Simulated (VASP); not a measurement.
# GaN (Pmm2) in VASP: further runs

Runs on GaN. Level: r2SCAN. Tasks: single point.

Everything below comes from runs of VASP 6.6.1. Logs are shortened: lines on timing, memory, paths and dates and some standing lists are left out, and cuts for length are marked.

## Step 1: The cell of the first run

Symmetry: Pmm2, No. 25, orthorhombic system. The conventional cell has a = 3.180 Å, b = 3.180 Å, c = 9.496 Å, α = 90.00°, β = 90.00°, γ = 90.00°. Within 2.6 Å of Ga (site symmetry mm2) lie 4 N at 1.95 Å. Ga (site symmetry mm2) has 4 N at 1.95 Å within 2.6 Å. Within 2.6 Å of Ga (site symmetry mm2) lie 4 N at 1.95 Å. Within 2.6 Å of Ga (site symmetry mm2) lie 4 N at 1.95 to 2.27 Å. N (site symmetry mm2) has 4 Ga at 1.95 Å within 2.6 Å. N (site symmetry mm2) has 4 Ga at 1.95 Å within 2.6 Å. Within 2.6 Å of N (site symmetry mm2) lie 4 Ga at 1.95 Å. Within 2.6 Å of N (site symmetry mm2) lie 4 Ga at 1.95 to 2.27 Å.

## Step 2: Single point, r2SCAN

POSCAR reads:

```
GaN
1.0
   -2.2489367689     -2.2489367689      0.0000000000
    2.2489367689     -2.2489367689      0.0000000000
    0.0000000000      0.0000000000      9.4957470756
Ga N
4 4
Direct
    0.5000000000      0.5000000000      0.1776271591
    0.0000000000      0.0000000000      0.4144633713
    0.5000000000      0.5000000000      0.6512995834
    0.0000000000      0.0000000000      0.8881357956
    0.5000000000      0.0000000000      0.2960452652
    0.0000000000      0.5000000000      0.5328814773
    0.5000000000      0.0000000000      0.7697176895
    0.0000000000      0.5000000000      0.0592090530
```

INCAR.step1 reads:

```
SYSTEM = GaN
PREC = Accurate
ENCUT = 520
ISMEAR = 0
SIGMA = 0.05
LREAL = .FALSE.
LASPH = .TRUE.
NELM = 80
NBANDS = 46
GGA = PE
ALGO = Normal
EDIFF = 1E-4
LWAVE = .TRUE.
LCHARG = .FALSE.
```

INCAR.step2 reads:

```
SYSTEM = GaN
PREC = Accurate
ENCUT = 520
EDIFF = 1E-6
ISMEAR = 0
SIGMA = 0.05
LREAL = .FALSE.
LASPH = .TRUE.
NELM = 80
ALGO = Normal
ISIF = 2
LWAVE = .FALSE.
LCHARG = .FALSE.
METAGGA = R2SCAN
LMIXTAU = .TRUE.
NBANDS = 46
ISTART = 1
```

KPOINTS reads:

```
Automatic mesh
0
G
  8 8 3
  0 0 0
```

Potentials or basis: VASP PAW PBE potentials, release 64 (Ga_d, N).

Run with:

```console
> cat potpaw_PBE.64/Ga_d/POTCAR potpaw_PBE.64/N/POTCAR > POTCAR
> cp INCAR.step1 INCAR
> mpirun -np 1 vasp_std > vasp.out
> cp INCAR.step2 INCAR
> mpirun -np 1 vasp_std > vasp.out
```

OUTCAR:

```text
SYSTEM = GaN
   PREC = Accurate
   ENCUT = 520
   EDIFF = 1E-6
   ISMEAR = 0
   LREAL = .FALSE.
   LASPH = .TRUE.
   NELM = 80
   ISIF = 2
   METAGGA = R2SCAN
   ISTART = 1

 ion  position               nearest neighbor table
   1  0.500  0.500  0.178-   5 1.95   8 1.95   5 1.95   8 1.95
   2  0.000  0.000  0.414-   6 1.95   6 1.95   5 1.95   5 1.95
   3  0.500  0.500  0.651-   6 1.95   6 1.95   7 1.95   7 1.95
   4  0.000  0.000  0.888-   7 1.95   7 1.95   8 2.27   8 2.27
   5  0.500  0.000  0.296-   1 1.95   2 1.95   1 1.95   2 1.95
   6  0.000  0.500  0.533-   2 1.95   2 1.95   3 1.95   3 1.95
   7  0.500  0.000  0.770-   3 1.95   4 1.95   3 1.95   4 1.95
   8  0.000  0.500  0.059-   1 1.95   1 1.95   4 2.27   4 2.27

  LATTYP: Found a simple tetragonal cell.
 ALAT       =     3.1804768795
 C/A-ratio  =     2.9856362537

  Lattice vectors:

 A1 = (  -2.2489367689,  -2.2489367689,   0.0000000000)
 A2 = (   2.2489367689,  -2.2489367689,   0.0000000000)
 A3 = (   0.0000000000,   0.0000000000,   9.4957470756)

Analysis of symmetry for initial positions (statically):
=====================================================================
 Subroutine PRICEL returns:
 Original cell was already a primitive cell.

 Routine SETGRP: Setting up the symmetry group for a
 simple tetragonal supercell.

 Subroutine GETGRP returns: Found  4 space group operations
 (whereof  4 operations were pure point group operations)
 out of a pool of 16 trial point group operations.

The static configuration has the point symmetry C_2v.

Analysis of symmetry for dynamics (positions and initial velocities):
=====================================================================
 Subroutine PRICEL returns:
 Original cell was already a primitive cell.

 Routine SETGRP: Setting up the symmetry group for a
 simple tetragonal supercell.

 Subroutine GETGRP returns: Found  4 space group operations
 (whereof  4 operations were pure point group operations)
 out of a pool of 16 trial point group operations.

The dynamic configuration has the point symmetry C_2v.

 Subroutine INISYM returns: Found  4 space group operations
 (whereof  4 operations are pure point group operations),
 and found     1 'primitive' translations

----------------------------------------------------------------------------------------

                                     Primitive cell

  volume of cell :      96.0536

  direct lattice vectors                    reciprocal lattice vectors
    -2.248936769 -2.248936769  0.000000000    -0.222327282 -0.222327282  0.000000000
     2.248936769 -2.248936769  0.000000000     0.222327282 -0.222327282  0.000000000
     0.000000000  0.000000000  9.495747076     0.000000000  0.000000000  0.105310303

  length of vectors
     3.180476879  3.180476879  9.495747076     0.314418258  0.314418258  0.105310303

  position of ions in fractional coordinates (direct lattice)
     0.500000000  0.500000000  0.177627159
     0.000000000  0.000000000  0.414463371
     0.500000000  0.500000000  0.651299583
     0.000000000  0.000000000  0.888135796
     0.500000000  0.000000000  0.296045265
     0.000000000  0.500000000  0.532881477
     0.500000000  0.000000000  0.769717689
     0.000000000  0.500000000  0.059209053

  ion indices of the primitive-cell ions
   primitive index   ion index
                 1           1
                 2           2
                 3           3
                 4           4
                 5           5
                 6           6
                 7           7
                 8           8

----------------------------------------------------------------------------------------

 KPOINTS: Automatic mesh

Automatic generation of k-mesh.
 Grid dimensions read from file:
 generate k-points for:    8    8    3

 Generating k-lattice:

  Cartesian coordinates                     Fractional coordinates (reciprocal lattice)
    -0.027790910 -0.027790910  0.000000000     0.125000000  0.000000000  0.000000000
     0.027790910 -0.027790910  0.000000000     0.000000000  0.125000000  0.000000000
     0.000000000  0.000000000  0.035103434     0.000000000  0.000000000  0.333333333

  Length of vectors
     0.039302282  0.039302282  0.035103434

  Shift w.r.t. Gamma in fractional coordinates (k-lattice)
     0.000000000  0.000000000  0.000000000

 Subroutine IBZKPT returns following result:
 ===========================================

 Found     50 irreducible k-points:

 Following reciprocal coordinates:
            Coordinates               Weight
  0.000000  0.000000  0.000000      1.000000
  0.125000  0.000000  0.000000      2.000000
  0.000000  0.125000  0.000000      2.000000
  0.250000  0.000000  0.000000      2.000000
  0.000000  0.250000  0.000000      2.000000
  0.375000  0.000000  0.000000      2.000000
[... 16 lines left out ...]
  0.500000  0.375000  0.000000      2.000000
 -0.375000  0.500000  0.000000      2.000000
 [... further k-points ...]
   k-points           NKPTS =     50   k-points in BZ     NKDIM =     50   number of bands    NBANDS=     46
   number of dos      NEDOS =    301   number of ions     NIONS =      8
   total plane-waves  NPLWV =  41472
   dimension x,y,z NGX =    24 NGY =   24 NGZ =   72
   dimension x,y,z NGXF=    48 NGYF=   48 NGZF=  144
   ions per type =               4   4
   NGX,Y,Z   is equivalent  to a cutoff of  12.54, 12.54, 12.61 a.u.
   NGXF,Y,Z  is equivalent  to a cutoff of  25.09, 25.09, 25.21 a.u.
 SYSTEM =  GaN
   PREC   = accura    normal or accurate (medium, high low for compatibility)
   ISTART =      1    job   : 0-new  1-cont  2-samecut
   ICHARG =      0    charge: 1-file 2-atom 10-const
   ISPIN  =      1    spin polarized calculation?
   LNONCOLLINEAR =      F non collinear calculations
   LSORBIT =      F    spin-orbit coupling
   LASPH  =      T    aspherical Exc in radial PAW
   ENCUT  =  520.0 eV  38.22 Ry    6.18 a.u.   5.91  5.91 17.66*2*pi/ulx,y,z
   NELM   =     80;   NELMIN=  2; NELMDL=  0     # of ELM steps
   EDIFF  = 0.1E-05   stopping-criterion for ELM
   LREAL  =      F    real-space projection
   EDIFFG = 0.1E-04   stopping-criterion for IOM
   NSW    =      0    number of steps for IOM
   IBRION =     -1    ionic relax: 0-MD 1-quasi-New 2-CG
   NFREE  =      0    steps in history (QN), initial steepest desc. (CG)
   ISIF   =      2    stress and relaxation
   ISYM   =      2    0-nonsym 1-usesym 2-fastsym
   POTIM  = 0.5000    time-step for ionic-motion
   TEBEG  =    0.0;   TEEND  =   0.0 temperature during run
   PSTRESS=    0.0 pullay stress
   NELECT =      72.0000    total number of electrons
   NUPDOWN=      -1.0000    fix difference up-down
   EMIN   =  10.00;   EMAX   =-10.00  energy-range for DOS
   EFERMI =   0.00;   METHOD = LEGACY
   ISMEAR =     0;   SIGMA  =   0.05  broadening in eV -4-tet -1-fermi 0-gaus
   EFERMI_NEDOS =   21; number of points for ismear=-14 and -15
   IALGO  =     38    algorithm
   IMIX   =      4    mixing-type and parameters
     AMIX     =   0.40;   BMIX     =  1.00
     AMIX_MAG =   1.60;   BMIX_MAG =  1.00
  volume/ion in A,a.u.               =      12.01        81.03
  Fermi-wavevector in a.u.,A,eV,Ry     =   1.487126  2.810261 30.089882  2.211544
  Thomas-Fermi vector in A             =   2.600326
   LORBIT       =      0    0 simple, 1 ext, 2 COOP (PROOUT), +10 PAW based schemes
   METAGGA = R2SCAN    functional components
   LHFCALC =     F    Hartree Fock is set to
   AEXX    =    0.0000 exact exchange contribution
   IVDW    =     0    specifies the selected vdW correction
   LEPSILON=     F    determine dielectric tensor
   LRPA    =     F    only Hartree local field effects (RPA)
 non-spin polarized calculation
 Gauss-broadening in eV      SIGMA  =   0.05
  energy-cutoff  :      520.00
  volume of cell :       96.05
 maximum number of plane-waves:      2624
   NGX = 11   NGY = 11   NGZ = 35

 number of electron      71.9999971 magnetization

 Free energy of the ion-electron system (eV)
  ---------------------------------------------------
  ext. energy  EPLUGINS =         0.00000000
  ---------------------------------------------------
  free energy    TOTEN  =       -86.34223442 eV

  energy without entropy =      -86.34223442  energy(sigma->0) =      -86.34223442

 E-fermi :   5.7799     XC(G=0): -12.3504

 val. band max:        5.5369205361   @ k =   0.5000   0.0000   0.0000
 cond. band min:       6.0534232892   @ k =   0.0000   0.0000   0.0000
 fundamental gap:      0.5165027531
 Fermi energy:         5.7798583246

 k-point     1 :       0.0000    0.0000    0.0000
  band No.  band energies     occupation
      1     -12.4752      2.00000
      2     -11.8054      2.00000
      3     -11.2234      2.00000
      4     -10.0714      2.00000
      5      -9.7540      2.00000
      6      -9.7370      2.00000
[... 38 lines left out ...]
     45      14.7542      0.00000
     46      15.1174      0.00000

 k-point     2 :       0.1250    0.0000    0.0000
  band No.  band energies     occupation
      1     -12.3867      2.00000
      2     -11.7615      2.00000
      3     -11.1904      2.00000
      4     -10.0470      2.00000
      5      -9.7486      2.00000
      6      -9.7344      2.00000
[... 38 lines left out ...]
     45      14.7108      0.00000
     46      14.9353      0.00000

 k-point     3 :       0.0000    0.1250    0.0000
  band No.  band energies     occupation
      1     -12.3861      2.00000
      2     -11.7606      2.00000
      3     -11.1906      2.00000
      4     -10.0653      2.00000
      5      -9.7487      2.00000
      6      -9.7158      2.00000
[... 38 lines left out ...]
     45      14.8950      0.00000
     46      15.2425      0.00000

 k-point     4 :       0.2500    0.0000    0.0000
  band No.  band energies     occupation
      1     -12.1790      2.00000
      2     -11.6616      2.00000
      3     -11.1139      2.00000
      4      -9.9959      2.00000
      5      -9.7308      2.00000
      6      -9.7114      2.00000
[... 920 lines left out ...]
     45      13.8856      0.00000
     46      14.7257      0.00000

 k-point    23 :       0.5000    0.3750    0.0000
  band No.  band energies     occupation
      1     -11.7301      2.00000
      2     -11.3474      2.00000
      3     -10.8250      2.00000
      4      -9.9709      2.00000
      5      -9.7209      2.00000
      6      -9.6799      2.00000
[... 38 lines left out ...]
     45      14.0555      0.00000
     46      14.6082      0.00000

 k-point    24 :      -0.3750    0.5000    0.0000
  band No.  band energies     occupation
      1     -11.7301      2.00000
      2     -11.3407      2.00000
      3     -10.8171      2.00000
      4      -9.9925      2.00000
      5      -9.7075      2.00000
      6      -9.6870      2.00000
[... 38 lines left out ...]
     45      14.1023      0.00000
     46      14.7464      0.00000

 [... further k-points ...]
[... 5 lines left out ...]
  --------------------------------------------------------------------------------------
  -------------------------------------------------------------------------------------
  Total       -0.9065789     -0.9065789     -7.5143683      0.0927303      0.0000000      0.0000000
  in kB      -15.1217671    -15.1217671   -125.3399259      1.5467454      0.0000000      0.0000000
  external PRESSURE =     -51.8611534 kB  Pullay stress =       0.0000000 kB

 VOLUME and BASIS-vectors are now :
 -----------------------------------------------------------------------------
  energy-cutoff  :      520.00
  volume of cell :       96.05
      direct lattice vectors                 reciprocal lattice vectors
    -2.248936769 -2.248936769  0.000000000    -0.222327282 -0.222327282  0.000000000
     2.248936769 -2.248936769  0.000000000     0.222327282 -0.222327282  0.000000000
     0.000000000  0.000000000  9.495747076     0.000000000  0.000000000  0.105310303

 POSITION                                       TOTAL-FORCE (eV/Angst)
 -----------------------------------------------------------------------------------
      0.00000     -2.24894      1.68670         0.000000      0.000000     -1.555789
      0.00000      0.00000      3.93564        -0.000000     -0.000000     -0.554101
      0.00000     -2.24894      6.18458        -0.000000     -0.000000     -0.582901
      0.00000      0.00000      8.43351        -0.000000     -0.000000      4.049078
     -1.12447     -1.12447      2.81117        -0.000000     -0.000000      0.620776
      1.12447     -1.12447      5.06011        -0.000000     -0.000000      0.584492
     -1.12447     -1.12447      7.30904        -0.000000     -0.000000      0.549788
      1.12447     -1.12447      0.56223        -0.000000     -0.000000     -3.111345
 -----------------------------------------------------------------------------------
    total drift:                               -0.000000      0.000000      0.073174

  FREE ENERGIE OF THE ION-ELECTRON SYSTEM (eV)
  ---------------------------------------------------
  free  energy   TOTEN  =       -86.3422344189 eV

  energy  without entropy=      -86.3422344189  energy(sigma->0) =      -86.34223442
```

Run time: 7.8 min. Hardware: 1 thread of AMD EPYC 9R45 (Zen 5), shared host; peak memory 0.28 GiB.

Results:

```
Free energy            : -86.3422 eV
Pressure               : -5.2 GPa
Largest force          : 4.049 eV/Å
Band gap on the k mesh : 0.52 eV, indirect (least direct gap 0.65 eV)
```

Forces on the atoms (eV/Å):
```
Ga   0.000  0.000 -1.556
Ga   0.000  0.000 -0.554
Ga   0.000  0.000 -0.583
Ga   0.000  0.000  4.049
N    0.000  0.000  0.621
N    0.000  0.000  0.584
N    0.000  0.000  0.550
N    0.000  0.000 -3.111
```

Stress tensor (GPa, compression positive):
```
 -1.51   0.15   0.00
  0.15  -1.51   0.00
  0.00   0.00 -12.53
```

Caveat: the PAW data sets were made with another functional, which shifts forces and pressure a little.

## Step 3: Single point, r2SCAN

This run uses another cell than the first one, of 12.32 Å³/atom, 1.026 times its volume.

POSCAR reads:

```
GaN
1.0
   -2.2489367689     -2.2489367689      0.0000000000
    2.2489367689     -2.2489367689      0.0000000000
    0.0000000000      0.0000000000      9.7457470756
Ga N
4 4
Direct
    0.5000000000      0.5000000000      0.1730706290
    0.0000000000      0.0000000000      0.4038314677
    0.5000000000      0.5000000000      0.6345923064
    0.0000000000      0.0000000000      0.8653531451
    0.5000000000      0.0000000000      0.2884510484
    0.0000000000      0.5000000000      0.5192118871
    0.5000000000      0.0000000000      0.7499727258
    0.0000000000      0.5000000000      0.0576902097
```

INCAR.step1 is that of step 2.

INCAR.step2 is that of step 2.

KPOINTS is that of step 2.

Potentials or basis: VASP PAW PBE potentials, release 64 (Ga_d, N).

Run with:

```console
> cat potpaw_PBE.64/Ga_d/POTCAR potpaw_PBE.64/N/POTCAR > POTCAR
> cp INCAR.step1 INCAR
> mpirun -np 1 vasp_std > vasp.out
> cp INCAR.step2 INCAR
> mpirun -np 1 vasp_std > vasp.out
```

Wall time 7.2 min (1 thread of AMD EPYC 9R45 (Zen 5), shared host); peak memory 0.29 GiB.

Results (log left out):

| Quantity | Value |
| --- | --- |
| Free energy | -85.2200 eV |
| Pressure | -5.5 GPa |
| Largest force | 4.406 eV/Å |
| Band gap on the k mesh | zero (band 36 reaches 5.97 eV, above the bottom of band 37 at 5.71 eV) |

Forces on the atoms (eV/Å):
```
Ga   0.000  0.000 -2.137
Ga   0.000  0.000 -0.745
Ga   0.000  0.000 -0.801
Ga   0.000  0.000  4.406
N    0.000  0.000  0.853
N    0.000  0.000  0.788
N    0.000  0.000  0.685
N    0.000  0.000 -3.049
```

Stress tensor (GPa, compression positive):
```
 -0.48  -0.68   0.00
 -0.68  -0.48   0.00
  0.00   0.00 -15.53
```

Levels at points of the mesh, in eV from the Fermi level:
```
           k point  band 34  band 35  band 36  band 37  band 38  band 39
(0.00, 0.00, 0.00)    -1.95    -1.12    -0.59    -0.29     1.87     2.88
(0.50, 0.00, 0.00)    -2.82    -2.41    -0.02     1.51     2.75     4.35
(0.00, 0.50, 0.00)    -2.39    -2.35    -1.24     1.54     1.89     4.30
(0.50, 0.50, 0.00)    -3.90    -3.33    -2.91     0.33     2.47     2.70
```

Caveat: the PAW data sets were made with another functional, which shifts forces and pressure a little.

## Step 4: Single point, r2SCAN

This run uses another cell than the first one, of 17.06 Å³/atom, 1.421 times its volume.

POSCAR reads:

```
GaN
1.0
   -2.2489367689     -2.2489367689      0.0000000000
    2.2489367689     -2.2489367689      0.0000000000
    0.0000000000      0.0000000000     13.4957470756
Ga N
4 4
Direct
    0.5000000000      0.5000000000      0.1249803043
    0.0000000000      0.0000000000      0.2916207101
    0.5000000000      0.5000000000      0.4582611159
    0.0000000000      0.0000000000      0.6249015217
    0.5000000000      0.0000000000      0.2083005072
    0.0000000000      0.5000000000      0.3749409130
    0.5000000000      0.0000000000      0.5415813188
    0.0000000000      0.5000000000      0.0416601014
```

INCAR.step1 reads:

```
SYSTEM = GaN
ALGO = Normal
EDIFF = 1E-4
ENCUT = 520
GGA = PE
ISMEAR = 0
LASPH = .TRUE.
LCHARG = .FALSE.
LREAL = .FALSE.
LWAVE = .TRUE.
NBANDS = 46
NELM = 60
PREC = Accurate
SIGMA = 0.05
```

INCAR.step2 reads:

```
SYSTEM = GaN
ALGO = Normal
EDIFF = 1E-6
ENCUT = 520
ISIF = 2
ISMEAR = 0
ISTART = 1
LASPH = .TRUE.
LCHARG = .FALSE.
LMIXTAU = .TRUE.
LREAL = .FALSE.
LWAVE = .FALSE.
METAGGA = R2SCAN
NBANDS = 46
NELM = 60
PREC = Accurate
SIGMA = 0.05
```

KPOINTS reads:

```
k-points
0
G
  8 8 3
  0 0 0
```

Run with:

```console
> cat potpaw_PBE.64/Ga_d/POTCAR potpaw_PBE.64/N/POTCAR > POTCAR
> cp INCAR.step1 INCAR
> mpirun -np 1 vasp_std > vasp.out
> cp INCAR.step2 INCAR
> mpirun -np 1 vasp_std > vasp.out
```

Run time: 35 min. Hardware: 1 thread of AMD EPYC 7R13, shared host; peak memory 0.36 GiB.

Results (log left out):

- Free energy: -81.5192 eV
- Pressure: -0.4 GPa
- Largest force: 1.784 eV/Å
- Band gap on the k mesh: 0.03 eV, indirect (least direct gap 0.09 eV)

Forces in eV/Å, atoms in the order of the input:
```
Ga   0.000  0.000 -1.784
Ga   0.000  0.000 -0.708
Ga   0.000  0.000 -0.677
Ga   0.000  0.000  0.764
N    0.000  0.000  0.903
N    0.000  0.000  0.553
N    0.000  0.000 -0.234
N    0.000  0.000  1.182
```

Stress tensor (GPa, compression positive):
```
-0.68  0.99  0.00
 0.99 -0.68  0.00
 0.00  0.00  0.27
```

Levels at points of the mesh, in eV from the valence-band top:
```csv
k point,band 34,band 35,band 36,band 37,band 38,band 39
"(0.00, 0.00, 0.00)",-1.15,-0.12,0.00,1.01,2.47,3.18
"(0.50, 0.00, 0.00)",-1.29,-0.74,-0.41,1.27,3.68,5.34
"(0.00, 0.50, 0.00)",-0.64,-0.15,-0.05,0.71,0.71,5.27
"(0.50, 0.50, 0.00)",-2.64,-0.73,-0.53,0.20,1.53,3.94
```

Caveat: the PAW data sets were made with another functional, which shifts forces and pressure a little.

## Step 5: The runs side by side

```csv
cell,gap on the mesh (eV),pressure (GPa),largest force (eV/Å)
"a = 3.180, b = 3.180, c = 9.496 Å, 8 atoms",0.52,-5.2,4.05
"a = 3.180, b = 3.180, c = 9.746 Å, 8 atoms",none,-5.5,4.41
"a = 3.180, b = 3.180, c = 13.496 Å, 8 atoms",0.03,-0.4,1.78
```

Alike in all rows: task single point; level r2SCAN; potentials or basis VASP PAW PBE potentials, release 64 (Ga_d, N); no spin polarisation; k mesh 8 × 8 × 3; cutoff (eV) 520; smearing gaussian 0.05 eV.

Caveats: the PAW data sets were made with another functional, which shifts forces and pressure a little.

Total energies depend on the potentials used, so only differences within one code and one set of settings carry meaning.
